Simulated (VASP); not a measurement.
Write the native input for VASP 6.6.1 that does the following.

```yaml
Task: single point
Functional: PBEsol
Potentials_or_basis: VASP PAW PBE potentials, release 64 (Cs_sv, Cl)
Cutoff: 500 eV
k_mesh: 6 × 6 × 6
Occupations: gaussian, width 0.02 eV
Spin: no spin polarisation
Dipole_correction: no
Further_INCAR_settings: ALGO = Normal; EDIFF = 1e-06; NBANDS = 15
```

The structure of CsCl lies in POSCAR:

```
CsCl
1.0
    4.2671521425      0.0000000000      0.0000000000
    0.0000000000      4.2671521425      0.0000000000
    0.0000000000      0.0000000000      4.2671521425
Cs Cl
1 1
Direct
    0.0000000000      0.0000000000      0.0000000000
    0.5000000000      0.5000000000      0.5000000000
```

This cell differs from its parent crystal: I replaced by Cl, lengths x 0.942, strained.

The input as run:

INCAR

```
SYSTEM = CsCl
  ALGO = Normal
  EDIFF = 1E-6
  ENCUT = 500
  GGA = PS
  GGA_COMPAT = .FALSE.
  ISIF = 2
  ISMEAR = 0
  LASPH = .TRUE.
  LCHARG = .FALSE.
  LREAL = .FALSE.
  LWAVE = .FALSE.
  NBANDS = 15
  NELM = 120
  PREC = Accurate
  SIGMA = 0.02
```

KPOINTS

```
k-points
0
G
  6 6 6
  0 0 0
```

Potentials or basis: VASP PAW PBE potentials, release 64 (Cs_sv, Cl).

The run is started by

```console
$ cat potpaw_PBE.64/Cs_sv/POTCAR potpaw_PBE.64/Cl/POTCAR > POTCAR
$ mpirun -np 1 vasp_std > vasp.out
```

It gave:

```json
{
  "Pressure": "-1.8 GPa",
  "Band gap on the k mesh": "4.63 eV"
}
```

Caveat: the cell differs from its parent crystal (I replaced by Cl, lengths x 0.942, strained); the PAW data sets were made with another functional, which shifts forces and pressure a little; spin-orbit coupling is left out, which moves the levels of the heavy elements.

Wall time 26 s on 1 thread of Intel Xeon 8259CL (shared host), peak memory 0.18 GiB.
